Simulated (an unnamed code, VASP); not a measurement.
## Two plane-wave programs on CsI

Contents of POSCAR:

```
CsI
1.0
    0.0000000000      3.9050812520      3.9050812520
    3.9050812520      0.0000000000      3.9050812520
    3.9050812520      3.9050812520      0.0000000000
Cs I
1 1
Direct
    0.0000000000      0.0000000000      0.0000000000
    0.5000000000      0.5000000000      0.5000000000
```

INCAR.step1

```
SYSTEM = CsI
PREC = Accurate
ENCUT = 550
ISMEAR = 0
SIGMA = 0.05
LREAL = .FALSE.
LASPH = .TRUE.
NELM = 120
NBANDS = 15
GGA = PE
ALGO = Normal
EDIFF = 1E-5
LWAVE = .TRUE.
LCHARG = .FALSE.
GGA_COMPAT = .FALSE.
```

Contents of INCAR.step2:

```
SYSTEM = CsI
PREC = Accurate
ENCUT = 550
EDIFF = 1E-6
ISMEAR = 0
SIGMA = 0.05
LREAL = .FALSE.
LASPH = .TRUE.
NELM = 120
ALGO = Normal
ISIF = 2
LWAVE = .FALSE.
LCHARG = .FALSE.
METAGGA = R2SCAN
LMIXTAU = .TRUE.
NBANDS = 15
ISTART = 1
GGA_COMPAT = .FALSE.
```

The input KPOINTS:

```
Automatic mesh
0
G
  6 6 6
  0 0 0
```

Input for the unnamed code:

```yaml
crystal:
  lattice:
    - [0.0, 3.905081252, 3.905081252]
    - [3.905081252, 0.0, 3.905081252]
    - [3.905081252, 3.905081252, 0.0]
  atoms:
    - { symbol: Cs, position: [0.0, 0.0, 0.0] }
    - { symbol: I, position: [0.5, 0.5, 0.5] }
basis:
  ecutwfc: 500
  fft_grid_basis: typed
kpoints:
  mp_grid: { grid: [6, 6, 6] }
hamiltonian:
  xc: r2scan
  pseudopotentials: { kind: paw }
scf:
  occupations: { method: gaussian, width: 0.05 }
output:
  forces: true
  stress: true
  eigenvalues: true
  bader: true
  write_density: true
  volumetric_format: npy
```

Alike in both runs: task single point; functional r2SCAN; k mesh 6 × 6 × 6; occupations gaussian, width 0.05 eV; no spin polarisation.

```csv
,VASP,unnamed code
version,VASP 6.6.1,unnamed code
potentials or method,"VASP PAW PBE potentials, release 64 (Cs_sv, I), cutoff 550 eV","scalar-relativistic, plane waves, PAW"
valence electrons in the cell,16,26
```

VASP gave:

```
gap on the k mesh at the Fermi level (eV) : 4.44
pressure (GPa)                            : -0.1
```

Task: What did the unnamed code give for the same quantities?

Result: gap on the k mesh at the Fermi level (eV): 4.46; pressure (GPa): -0.1.

VASP's potentials were made for PBE, not for r2SCAN. VASP's potentials hold 16 valence electrons a cell and the unnamed code's 26, so a difference there can come from the potentials and not from the codes.

Spin-orbit coupling is off throughout.

Time and hardware:

|  | unnamed code | VASP |
| --- | --- | --- |
| wall time | 24 s | not given |
| run on | 1 thread | 1 core |
| processor | Arm Neoverse N1 | Intel Xeon 8259CL |
| launch command | `dft run input.yaml --threads 1 --pin off --max-ram 2560MiB --backend cpu --events-out ev --progress --plain --runs-dir out` | `mpirun -np 1 vasp_std > vasp.out` |

Each run was timed once on a host shared with other jobs, which can slow it. A time includes anything else that the run computed. The unnamed code was a development build. These times show the scale of the cost.
